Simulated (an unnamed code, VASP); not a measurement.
Two plane-wave programs on AlMo3C

```xyz
5
Lattice="2.9449 0.0000 0.0000 0.0000 2.9449 0.0000 0.0000 0.0000 8.2911" Properties=species:S:1:pos:R:3 pbc="T T T"
Al    0.0000    0.0000    0.0000
Mo    0.0000    0.0000    4.1456
Mo    0.0000    1.4725    6.2387
Mo    1.4725    0.0000    2.0524
C     1.4725    1.4725    0.0000
```

Alike in both runs: functional PBE; k mesh 12 × 12 × 6; occupations gaussian, width 0.1 eV; no spin polarisation.

The unnamed code relaxed the structure, and its values are those at the end. VASP's run is a single point on that final structure, the one shown.

```csv
,VASP,unnamed code
version,VASP 6.6.1,unnamed code
potentials or method,"VASP PAW PBE potentials, release 64 (Al, Mo_sv, C)","scalar-relativistic, plane waves, PAW"
plane-wave cutoff (eV),520,420
valence electrons in the cell,49,49
```

```csv
,VASP,unnamed code,unnamed code less VASP
gap on the k mesh at the Fermi level (eV),none,none,-
pressure (GPa),0.3,0.0,-0.29
rms of the force components (eV/Å),0.007,0.000,-0.0072
```

A gap of «none» marks a metal or a gap that the smearing closes. With one functional, cell and mesh, what is left measures potentials, basis and numerics.

Time and hardware:

- unnamed code: 109 s of wall time on 1 thread of an Arm Neoverse V1, started by `dft run input.yaml --threads 1 --pin off --max-ram 2560MiB --backend cpu --events-out ev --progress --plain --runs-dir out`.

Each time is that of a single run on a host shared with other jobs, which can slow it. The unnamed code's time covers its whole relaxation, of 5 steps. The unnamed code was a development build.
